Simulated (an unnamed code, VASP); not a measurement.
Two plane-wave programs on HfSi2

```
Si Hf
1.0
     3.63610    0.00000    0.00000
     0.00000    7.40104    0.00000
     0.00000    0.00000   28.46082
Si Hf
16 8
Direct
  0.25000 0.83554 0.26352
  0.75000 0.04285 0.27724
  0.25000 0.40838 0.30142
  0.75000 0.34840 0.36362
  0.25000 0.71393 0.38781
  0.75000 0.92124 0.40152
  0.25000 0.28677 0.42571
  0.75000 0.22679 0.48791
  0.25000 0.59232 0.51209
  0.75000 0.79963 0.52581
  0.25000 0.16516 0.55000
  0.75000 0.10518 0.61219
  0.25000 0.47071 0.63638
  0.75000 0.67802 0.65010
  0.25000 0.04355 0.67428
  0.75000 0.98357 0.73648
  0.75000 0.68173 0.31951
  0.25000 0.07505 0.34553
  0.75000 0.56012 0.44380
  0.25000 0.95344 0.46982
  0.75000 0.43851 0.56808
  0.25000 0.83183 0.59411
  0.75000 0.31690 0.69237
  0.25000 0.71022 0.71839
```

Alike in both runs: task single point; functional PBEsol; k mesh 10 × 5 × 1; occupations gaussian, width 0.1 eV; no spin polarisation.

|  | VASP | unnamed code |
| --- | --- | --- |
| version | VASP 6.6.1 | unnamed code |
| potentials or method | VASP PAW PBE potentials, release 64 (Si, Hf_pv) | scalar-relativistic, plane waves, PAW |
| plane-wave cutoff (eV) | 400 | 420 |
| valence electrons in the cell | 144 | 272 |

The unnamed code gave:

- gap on the k mesh at the Fermi level (eV): none
- rms of the force components (eV/Å): 0.327
- work function, face that differs most (eV): 4.44

Question: Which values does VASP return?

Answer: gap on the k mesh at the Fermi level (eV): none; rms of the force components (eV/Å): 0.329; work function, face that differs most (eV): 4.45.

VASP's potentials were made for PBE, not for PBEsol. A gap of «none» marks a metal or a gap that the smearing closes. VASP's potentials hold 144 valence electrons a cell and the unnamed code's 272, so a difference there can come from the potentials and not from the codes.

Neither program's run includes spin-orbit coupling.

Time and hardware:

|  | VASP | unnamed code |
| --- | --- | --- |
| wall time | not given | 52 s |
| run on | 1 core | 2 threads |
| processor | Intel Xeon Platinum 8488C (Sapphire Rapids) | AMD EPYC 9R45 (Zen 5) |
| launch command | `mpirun -np 1 vasp_std > vasp.out` | `dft run input.yaml --threads 2 --pin off --max-ram 5120MiB --backend cpu --events-out ev --progress --plain --runs-dir out` |

Each time is that of a single run on a host shared with other jobs, which can slow it. A time includes anything else that the run computed. The unnamed code was a development build.
